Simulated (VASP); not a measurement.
Here is a VASP 6.6.1 calculation.

INCAR

```
PREC = Accurate ; ENCUT = 1340
EDIFF = 1E-6 ; ISMEAR = -1
SIGMA = 0.05 ; LREAL = False
LASPH = True ; NELM = 200
ALGO = Normal ; ISIF = 2
LWAVE = False ; LCHARG = False
ISPIN = 2 ; MAGMOM = 3 0
LORBIT = 11 ; LMAXMIX = 4
GGA = PE ; NBANDS = 22
GGA_COMPAT = False
```

KPOINTS

```
Automatic mesh
0
Gamma
  11 11 11
```

POSCAR

```
FeO
1.0
    0.0000000000      2.1696747492      2.1696747492
    2.1696747492      0.0000000000      2.1696747492
    2.1696747492      2.1696747492      0.0000000000
Fe O
1 1
Direct
    0.0000000000      0.0000000000      0.0000000000
    0.5000000000      0.5000000000      0.5000000000
```

Potentials or basis: VASP PAW PBE potentials, release 64 (Fe_sv, O_h).

Command:

```console
$ cat potpaw_PBE.64/Fe_sv/POTCAR potpaw_PBE.64/O_h/POTCAR > POTCAR
$ mpirun -np 1 vasp_std > vasp.out
```

Q: Estimate the band gap on the k mesh.

A: Zero (filled and empty bands overlap).

Q: Estimate the site moments.

A: Fe +3.48; O +0.23 μB.

Q: Predict the pressure.

A: -4.4 GPa.

Q: Estimate the net moment.

A: 4.00 μB per cell.

Caveat: the cell stands under tension; a cell with one magnetic atom can't hold antiferromagnetic order, which such compounds often take; semilocal functionals often make such compounds metallic where correlation or magnetic order opens a gap, which also shifts bond lengths. With open d or f shells a metallic result of PBE can be an artefact of self-interaction; +U or a hybrid may open a gap.

Cost: the PBE single point behind this (2 atoms in its input) took 92 s of wall time on one MPI rank of Intel Xeon 6975P-C (Granite Rapids). The host was shared with other jobs.
